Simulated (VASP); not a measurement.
# MnO (Pm-3m) in VASP: notebook

Runs on MnO. Level: LDA+U. Tasks: single point.

Program: VASP 6.6.1. These are calculated values, not measurements. Logs are shortened: lines on timing, memory, paths and dates and some standing lists are left out, and cuts for length are marked.

**1. The cell of the first run**

Symmetry: Pm-3m, No. 221, cubic system. Conventional cell: a = 2.672 Å, b = 2.672 Å, c = 2.672 Å, α = 90.00°, β = 90.00°, γ = 90.00°. Mn (site symmetry m-3m) has 8 O at 2.31 Å and 6 Mn at 2.67 Å within 3.1 Å. O (site symmetry m-3m) has 8 Mn at 2.31 Å and 6 O at 2.67 Å within 3.1 Å.

**2. Single point, LDA+U, collinear spin**

The input, INCAR:

```
ALGO = Normal
EDIFF = 1E-6
ENCUT = 700
GGA = CA
GGA_COMPAT = False
ISIF = 2
ISMEAR = 0
ISPIN = 2
LASPH = True
LCHARG = False
LDAU = True
LDAUJ = 0 0
LDAUL = 2 -1
LDAUPRINT = 1
LDAUTYPE = 2
LDAUU = 6 0
LMAXMIX = 4
LORBIT = 11
LREAL = False
LWAVE = False
MAGMOM = 4.01 4.01 -0.25 -0.25
NBANDS = 33
NELM = 200
NUPDOWN = 7.5
PREC = Accurate
SIGMA = 0.05
```

The input, KPOINTS:

```
k-points
0
Gamma
  7 7 7
```

The input, POSCAR:

```
MnO
1.0
    2.6723886600      0.0000000000      2.6723886600
    0.0000000000      2.6723886600      2.6723886600
    0.0000000000      0.0000000000      5.3447773200
Mn O
2 2
Direct
    0.0000000000      0.0000000000      0.0000000000
    0.0000000000      0.0000000000      0.5000000000
    0.5000000000      0.5000000000      0.7500000000
    0.5000000000      0.5000000000      0.2500000000
```

Potentials or basis: VASP PAW LDA potentials, release 64 (Mn_sv, O).

On the command line:

```sh
$ cat potpaw_LDA.64/Mn_sv/POTCAR potpaw_LDA.64/O/POTCAR > POTCAR
$ mpirun -np 1 vasp_std > vasp.out
```

OUTCAR:

```text
EDIFF = 1E-6
   ENCUT = 700
   GGA = CA
   ISIF = 2
   ISMEAR = 0
   ISPIN = 2
   LASPH = True
   LORBIT = 11
   LREAL = False
   NELM = 200
   NUPDOWN = 7.5
   PREC = Accurate

 ion  position               nearest neighbor table
   1  0.000  0.000  0.000-   3 2.31   3 2.31   4 2.31   3 2.31   4 2.31   4 2.31   3 2.31   4 2.31
                             2 2.67   2 2.67   2 2.67   2 2.67   2 2.67   2 2.67
   2  0.000  0.000  0.500-   4 2.31   3 2.31   4 2.31   3 2.31   4 2.31   3 2.31   4 2.31   3 2.31
                             1 2.67   1 2.67   1 2.67   1 2.67   1 2.67   1 2.67
   3  0.500  0.500  0.750-   2 2.31   1 2.31   2 2.31   1 2.31   2 2.31   1 2.31   2 2.31   1 2.31

   4  0.500  0.500  0.250-   1 2.31   1 2.31   2 2.31   1 2.31   2 2.31   2 2.31   1 2.31   2 2.31

  LATTYP: Found a face centered cubic cell.
 ALAT       =     5.3447773200

  Lattice vectors:

 A1 = (   2.6723886600,  -2.6723886600,   0.0000000000)
 A2 = (   2.6723886600,   0.0000000000,   2.6723886600)
 A3 = (   0.0000000000,  -2.6723886600,   2.6723886600)

Analysis of symmetry for initial positions (statically):
=====================================================================
 Subroutine PRICEL returns following result:

  LATTYP: Found a simple cubic cell.
 ALAT       =     2.6723886600
[... 12 lines left out ...]
 Subroutine GETGRP returns: Found 48 space group operations
 (whereof 48 operations were pure point group operations)
 out of a pool of 48 trial point group operations.

The static configuration has the point symmetry O_h .

Analysis of symmetry for dynamics (positions and initial velocities):
=====================================================================
 Subroutine PRICEL returns following result:

  LATTYP: Found a simple cubic cell.
 ALAT       =     2.6723886600
[... 12 lines left out ...]
 Subroutine GETGRP returns: Found 48 space group operations
 (whereof 48 operations were pure point group operations)
 out of a pool of 48 trial point group operations.

The dynamic configuration has the point symmetry O_h .

Analysis of structural, dynamic, and magnetic symmetry:
=====================================================================
 Subroutine PRICEL returns following result:

  LATTYP: Found a simple cubic cell.
 ALAT       =     2.6723886600
[... 12 lines left out ...]
 Subroutine GETGRP returns: Found 48 space group operations
 (whereof 48 operations were pure point group operations)
 out of a pool of 48 trial point group operations.

The overall configuration has the point symmetry O_h .

 Subroutine INISYM returns: Found 48 space group operations
 (whereof 48 operations are pure point group operations),
 and found     2 'primitive' translations

----------------------------------------------------------------------------------------

                                     Primitive cell

  volume of cell :      19.0853

  direct lattice vectors                    reciprocal lattice vectors
     0.000000000 -2.672388660  0.000000000     0.000000000 -0.374197068  0.000000000
     2.672388660  0.000000000  0.000000000     0.374197068  0.000000000  0.000000000
     0.000000000  0.000000000  2.672388660     0.000000000  0.000000000  0.374197068

  length of vectors
     2.672388660  2.672388660  2.672388660     0.374197068  0.374197068  0.374197068

  position of ions in fractional coordinates (direct lattice)
     0.000000000  0.000000000  0.000000000
     0.500000000  0.500000000  0.500000000

  ion indices of the primitive-cell ions
   primitive index   ion index
                 1           1
                 2           3

----------------------------------------------------------------------------------------

 KPOINTS: k-points

Automatic generation of k-mesh.
 Grid dimensions read from file:
 generate k-points for:    7    7    7

 Generating k-lattice:

  Cartesian coordinates                     Fractional coordinates (reciprocal lattice)
     0.053456724  0.000000000  0.000000000     0.142857143  0.000000000  0.000000000
     0.000000000  0.053456724  0.000000000     0.000000000  0.142857143  0.000000000
    -0.026728362 -0.026728362  0.026728362     0.000000000  0.000000000  0.142857143

  Length of vectors
     0.053456724  0.053456724  0.046294881

  Shift w.r.t. Gamma in fractional coordinates (k-lattice)
     0.000000000  0.000000000  0.000000000

 Subroutine IBZKPT returns following result:
[... 79 lines left out ...]
 spin polarized calculation
 Gauss-broadening in eV      SIGMA  =   0.05
  energy-cutoff  :      700.00
  volume of cell :       38.17
 maximum number of plane-waves:      1639
 NGX is ok and might be reduce to    36

atom =   1  type =  1  l = 2

 onsite density matrix

spin component  1

  0.8415  0.0000 -0.0000  0.0000  0.0000
  0.0000  0.8415 -0.0000  0.0000  0.0000
 -0.0000 -0.0000  0.9054 -0.0000 -0.0000
  0.0000  0.0000 -0.0000  0.8415  0.0000
[... 46 lines left out ...]
  o =  0.0328  v =  0.0000  0.0000  0.0000  0.0000  0.0000  0.9928 -0.0054  0.0000  0.1196  0.0000      0.0000  0.0000  0.0000  0.0000  0.0000  0.0000  0.0000  0.0000  0.0000  0.0000
  o =  0.0328  v =  0.0000  0.0000  0.0000  0.0000  0.0000  0.1196  0.0002 -0.0000 -0.9928 -0.0000      0.0000  0.0000  0.0000  0.0000  0.0000  0.0000  0.0000  0.0000  0.0000  0.0000
  o =  0.2296  v =  0.0000  0.0000  0.0000  0.0000  0.0000  0.0000  0.0000 -0.5917  0.0000  0.8062      0.0000  0.0000  0.0000  0.0000  0.0000  0.0000  0.0000  0.0000  0.0000  0.0000
  o =  0.2296  v =  0.0000  0.0000  0.0000  0.0000  0.0000 -0.0000 -0.0000  0.8062 -0.0000  0.5917      0.0000  0.0000  0.0000  0.0000  0.0000  0.0000  0.0000  0.0000  0.0000  0.0000
  o =  0.8415  v =  0.0000  0.0939 -0.0000 -0.9956  0.0000  0.0000  0.0000  0.0000  0.0000  0.0000      0.0000  0.0000  0.0000  0.0000  0.0000  0.0000  0.0000  0.0000  0.0000  0.0000
  o =  0.8415  v =  0.0000 -0.9956 -0.0000 -0.0939 -0.0000  0.0000  0.0000  0.0000  0.0000  0.0000      0.0000  0.0000  0.0000  0.0000  0.0000  0.0000  0.0000  0.0000  0.0000  0.0000
  o =  0.8415  v =  1.0000  0.0000  0.0000  0.0000  0.0000  0.0000  0.0000  0.0000  0.0000  0.0000      0.0000  0.0000  0.0000  0.0000  0.0000  0.0000  0.0000  0.0000  0.0000  0.0000
  o =  0.9054  v =  0.0000  0.0000 -0.0668 -0.0000 -0.9978  0.0000  0.0000  0.0000  0.0000  0.0000      0.0000  0.0000  0.0000  0.0000  0.0000  0.0000  0.0000  0.0000  0.0000  0.0000
  o =  0.9054  v =  0.0000 -0.0000  0.9978 -0.0000 -0.0668  0.0000  0.0000  0.0000  0.0000  0.0000      0.0000  0.0000  0.0000  0.0000  0.0000  0.0000  0.0000  0.0000  0.0000  0.0000

 number of electron      41.9999994 magnetization       7.5000017

 Free energy of the ion-electron system (eV)
  ---------------------------------------------------
  ext. energy  EPLUGINS =         0.00000000
  ---------------------------------------------------
  free energy    TOTEN  =       -26.53651369 eV

  energy without entropy =      -26.53029687  energy(sigma->0) =      -26.53340528

 E-fermi :  11.3858     XC(G=0): -13.3809

 val. band max:       11.3835430961   @ k =   0.1429   0.1429   0.0000
 cond. band min:       9.0595564194   @ k =   0.4286   0.4286   0.2857
 fundamental gap:     -2.3239866767
 Fermi energy:         9.0562150875

 spin component 1

 k-point     1 :       0.0000    0.0000    0.0000
  band No.  band energies     occupation
      1     -69.6484      1.00000
      2     -69.5842      1.00000
      3     -38.9520      1.00000
      4     -38.9520      1.00000
      5     -38.9520      1.00000
      6     -38.7983      1.00000
[... 709 lines left out ...]
     32      22.3541      0.00000
     33      26.1407      0.00000
 Fermi energy:        11.3858265921

 spin component 2

 k-point     1 :       0.0000    0.0000    0.0000
  band No.  band energies     occupation
      1     -65.7795      1.00000
      2     -65.7067      1.00000
      3     -35.1968      1.00000
      4     -35.1968      1.00000
      5     -35.1968      1.00000
      6     -35.0202      1.00000
[... 709 lines left out ...]
     32      24.2969      0.00000
     33      27.4373      0.00000

------------------------ aborting loop because EDIFF is reached ----------------------------------------

  FORCE on cell =-STRESS in cart. coord.  units (eV):
  Direction    XX          YY          ZZ          XY          YZ          ZX
  --------------------------------------------------------------------------------------
  -------------------------------------------------------------------------------------
  Total       -2.9553412     -2.9553412     -2.9553412     -0.0000000     -0.0000000     -0.0000000
  in kB     -124.0478830   -124.0478830   -124.0478830     -0.0000000     -0.0000000     -0.0000000
  external PRESSURE =    -124.0478830 kB  Pullay stress =       0.0000000 kB

 VOLUME and BASIS-vectors are now :
 -----------------------------------------------------------------------------
  energy-cutoff  :      700.00
  volume of cell :       38.17
      direct lattice vectors                 reciprocal lattice vectors
     2.672388660  0.000000000  2.672388660     0.374197068  0.000000000  0.000000000
     0.000000000  2.672388660  2.672388660     0.000000000  0.374197068  0.000000000
     0.000000000  0.000000000  5.344777320    -0.187098534 -0.187098534  0.187098534

 POSITION                                       TOTAL-FORCE (eV/Angst)
 -----------------------------------------------------------------------------------
      0.00000      0.00000      0.00000         0.000000     -0.000000     -0.000000
      0.00000      0.00000      2.67239        -0.000000      0.000000     -0.000000
      1.33619      1.33619      6.68097         0.000000     -0.000000      0.000000
      1.33619      1.33619      4.00858         0.000000     -0.000000      0.000000
 -----------------------------------------------------------------------------------
    total drift:                                0.000000     -0.000000      0.000000

  FREE ENERGIE OF THE ION-ELECTRON SYSTEM (eV)
  ---------------------------------------------------
  free  energy   TOTEN  =       -26.5365136866 eV

  energy  without entropy=      -26.5302968678  energy(sigma->0) =      -26.53340528

 total charge

# of ion       s       p       d       tot
------------------------------------------
    1        2.122   6.010   4.865  12.997
    2        2.122   6.010   4.865  12.997
    3        1.560   3.339   0.000   4.899
    4        1.560   3.339   0.000   4.899
--------------------------------------------------
tot          7.366  18.698   9.729  35.793

 magnetization (x)

# of ion       s       p       d       tot
------------------------------------------
    1        0.008   0.014   3.760   3.782
    2        0.008   0.014   3.760   3.782
    3        0.018  -0.171   0.000  -0.153
    4        0.018  -0.171   0.000  -0.153
--------------------------------------------------
tot          0.052  -0.314   7.520   7.258
```

Run time: 3.6 min. Hardware: 1 thread of AMD EPYC 7R43 (Zen 3), shared host; peak memory 0.2 GiB.

What came out:

```yaml
Free_energy: -26.5365 eV
Pressure: -12.4 GPa
Net_moment: 7.50 μB per cell
Site_moments: Mn +3.78; O -0.15 μB
Valence_electrons_inside_the_program's_atomic_spheres: Mn 13.00; O 4.90
```

Eigenvalues of the final occupation matrices:
```tsv
site	spin	trace	eigenvalues
site 1 d	1	4.34	0.84 0.84 0.84 0.91 0.91
site 1 d	2	0.56	0.03 0.03 0.03 0.23 0.23
site 2 d	1	4.34	0.84 0.84 0.84 0.91 0.91
site 2 d	2	0.56	0.03 0.03 0.03 0.23 0.23
```

Caveat: the cell stands under tension; the total moment is fixed, so each spin has its own Fermi level and the state may be an excited one.

**3. Single point, LDA+U, collinear spin, ferromagnetic start**

The input, INCAR:

```
SYSTEM = MnO
PREC = Accurate
ENCUT = 700
EDIFF = 1E-6
ISMEAR = 0
SIGMA = 0.05
LREAL = .False.
LASPH = .True.
NELM = 200
ALGO = Normal
ISIF = 2
LWAVE = .False.
LCHARG = .False.
ISPIN = 2
MAGMOM = 5 5 0 0
LORBIT = 11
LMAXMIX = 4
LDAU = .True.
LDAUTYPE = 2
LDAUL = 2 -1
LDAUU = 6 0
LDAUJ = 0 0
LDAUPRINT = 1
NBANDS = 33
GGA_COMPAT = .False.
```

The input, KPOINTS:

```
Automatic mesh
0
Gamma
  7 7 7
  0 0 0
```

POSCAR is that of step 2.

Potentials or basis: VASP PAW LDA potentials, release 64 (Mn_sv, O).

On the command line:

```sh
$ cat potpaw_LDA.64/Mn_sv/POTCAR potpaw_LDA.64/O/POTCAR > POTCAR
$ mpirun -np 1 vasp_std > vasp.out
```

Run time: 3 min. Hardware: 1 thread of AMD EPYC 7R43 (Zen 3), shared host; peak memory 0.2 GiB.

Results (log left out):

| Item | Value |
| --- | --- |
| Free energy | -29.4958 eV |
| Pressure | 8.5 GPa |
| Band gap on the k mesh | 1.02 eV |
| Net moment | 10.00 μB per cell |
| Site moments | Mn +4.54; O +0.18 μB |
| Valence electrons inside the program's atomic spheres | Mn 12.95; O 4.99 |

Levels at points of the mesh, in eV from the valence-band top:
Spin up:
```
           k point  band 23  band 24  band 25  band 26  band 27  band 28  band 29  band 30
(0.00, 0.00, 0.00)    -1.99    -0.27    -0.27    -0.27     1.02     6.67     6.67     6.67
```
Spin down:
| k point | band 14 | band 15 | band 16 | band 17 | band 18 | band 19 |
| --- | --- | --- | --- | --- | --- | --- |
| (0.00, 0.00, 0.00) | -1.54 | -1.54 | -1.54 | 1.65 | 1.65 | 2.41 |

Eigenvalues of the final occupation matrices:
```csv
site,spin,trace,eigenvalues
site 1 d,1,4.68,0.92 0.92 0.95 0.95 0.95
site 1 d,2,0.15,0.01 0.01 0.04 0.04 0.04
site 2 d,1,4.68,0.92 0.92 0.95 0.95 0.95
site 2 d,2,0.15,0.01 0.01 0.04 0.04 0.04
```

Caveat: the cell stands under pressure; an odd mesh through Γ misses points on the zone boundary, where band edges can lie; the run started ferromagnetic, and an antiferromagnetic order may lie lower in energy.

**4. Single point, LDA+U, collinear spin, antiferromagnetic start**

The input, INCAR:

```
SYSTEM = MnO
  PREC = Accurate
  ENCUT = 700
  EDIFF = 1E-6
  ISMEAR = 0
  SIGMA = 0.05
  LREAL = .False.
  LASPH = .True.
  NELM = 200
  ALGO = Normal
  ISIF = 2
  LWAVE = .False.
  LCHARG = .False.
  ISPIN = 2
  MAGMOM = 4.7 -4.7 0 0
  LORBIT = 11
  LMAXMIX = 4
  LDAU = .True.
  LDAUTYPE = 2
  LDAUL = 2 -1
  LDAUU = 6 0
  LDAUJ = 0 0
  LDAUPRINT = 1
  GGA = CA
  NBANDS = 33
  GGA_COMPAT = .False.
```

The input, KPOINTS:

```
regular mesh
0
Gamma
  7 7 7
  0 0 0
```

POSCAR is that of step 3.

On the command line:

```sh
$ cat potpaw_LDA.64/Mn_sv/POTCAR potpaw_LDA.64/O/POTCAR > POTCAR
$ mpirun -np 1 vasp_std > vasp.out
```

Run time: 1.9 min. Hardware: 1 thread of AMD EPYC 7R13 (Zen 3), shared host; peak memory 0.21 GiB.

The run converged. Its results:

| Item | Value |
| --- | --- |
| Free energy | -29.9826 eV |
| Pressure | 1.0 GPa |
| Band gap on the k mesh | 2.16 eV |
| Net moment | 0.00 μB per cell |
| Site moments | Mn +4.46, -4.46; O +0.00 μB |
| Valence electrons inside the program's atomic spheres | Mn 12.94; O 4.98 |

Levels at points of the mesh, in eV from the valence-band top:
Spin up:
```
           k point  band 19  band 20  band 21  band 22  band 23  band 24
(0.00, 0.00, 0.00)    -1.06    -1.06    -1.06     2.16     4.73     4.73
```
Spin down:
```csv
k point,band 19,band 20,band 21,band 22,band 23,band 24
"(0.00, 0.00, 0.00)",-1.06,-1.06,-1.06,2.16,4.73,4.73
```

Eigenvalues of the final occupation matrices:
| site | spin | trace | eigenvalues |
| --- | --- | --- | --- |
| site 1 d | 1 | 4.63 | 0.89 0.89 0.95 0.95 0.95 |
| site 1 d | 2 | 0.19 | 0.02 0.02 0.05 0.05 0.05 |
| site 2 d | 1 | 0.19 | 0.02 0.02 0.05 0.05 0.05 |
| site 2 d | 2 | 4.63 | 0.89 0.89 0.95 0.95 0.95 |

Caveat: an odd mesh through Γ misses points on the zone boundary, where band edges can lie.

**5. Single point, LDA+U, collinear spin, antiferromagnetic start**

The input, INCAR:

```
  PREC = Accurate
  ENCUT = 700
  EDIFF = 1E-6
  ISMEAR = 0
  SIGMA = 0.05
  LREAL = F
  LASPH = T
  NELM = 200
  ALGO = Normal
  ISIF = 2
  LWAVE = F
  LCHARG = F
  ISPIN = 2
  MAGMOM = 4.27 -4.27 0 0
  LORBIT = 11
  LMAXMIX = 4
  LDAU = T
  LDAUTYPE = 2
  LDAUL = 2 -1
  LDAUU = 6 0
  LDAUJ = 0 0
  LDAUPRINT = 1
  GGA = CA
  NBANDS = 33
  GGA_COMPAT = F
```

The input, KPOINTS:

```
Automatic mesh
0
Gamma
  7 7 7
```

POSCAR is that of step 4.

On the command line:

```sh
$ cat potpaw_LDA.64/Mn_sv/POTCAR potpaw_LDA.64/O/POTCAR > POTCAR
$ mpirun -np 1 vasp_std > vasp.out
```

It took 2.5 min on 1 thread of AMD EPYC 7R43 (Zen 3), shared host; peak memory 0.19 GiB.

The run converged. Its results:

* Free energy: -29.9826 eV
* Pressure: 1.0 GPa
* Band gap on the k mesh: 2.16 eV
* Net moment: 0.00 μB per cell
* Site moments: Mn +4.46, -4.46; O +0.00 μB
* Valence electrons inside the program's atomic spheres: Mn 12.94; O 4.98

Levels at points of the mesh, in eV from the valence-band top:
Spin up:
```csv
k point,band 17,band 18,band 19,band 20,band 21,band 22,band 23,band 24,band 25,band 26
"(0.00, 0.00, 0.00)",-1.30,-1.30,-1.06,-1.06,-1.06,2.16,4.73,4.73,6.39,6.39
```
Spin down:
| k point | band 19 | band 20 | band 21 | band 22 | band 23 | band 24 |
| --- | --- | --- | --- | --- | --- | --- |
| (0.00, 0.00, 0.00) | -1.06 | -1.06 | -1.06 | 2.16 | 4.73 | 4.73 |

Eigenvalues of the final occupation matrices:
```
    site  spin  trace               eigenvalues
site 1 d     1   4.63  0.89 0.89 0.95 0.95 0.95
site 1 d     2   0.19  0.02 0.02 0.05 0.05 0.05
site 2 d     1   0.19  0.02 0.02 0.05 0.05 0.05
site 2 d     2   4.63  0.89 0.89 0.95 0.95 0.95
```

Caveat: an odd mesh through Γ misses points on the zone boundary, where band edges can lie. The state reached can hang on the start; a lower one may exist.

**6. Summary**

| spin | fixed moment (μB) | gap on the mesh (eV) | pressure (GPa) | moment (μB) |
| --- | --- | --- | --- | --- |
| collinear | 7.5 | - | -12.4 | 7.50 |
| collinear, ferromagnetic start | - | 1.02 | 8.5 | 10.00 |
| collinear, antiferromagnetic start | - | 2.16 | 1.0 | 0.00 |

Alike in all rows: task single point; level LDA+U; potentials or basis VASP PAW LDA potentials, release 64 (Mn_sv, O); Mn d U = 6.0 eV; cell as given; k mesh 7 × 7 × 7; cutoff (eV) 700; smearing gaussian 0.05 eV.

Caveats: an odd mesh through Γ misses points on the zone boundary, where band edges can lie (at least some runs); the cell stands under tension (at least some runs); the total moment is fixed, so each spin has its own Fermi level and the state may be an excited one (at least some runs); the cell stands under pressure (at least some runs); the run started ferromagnetic, and an antiferromagnetic order may lie lower in energy (at least some runs).

Absolute energies hang on the potentials; compare differences alone.
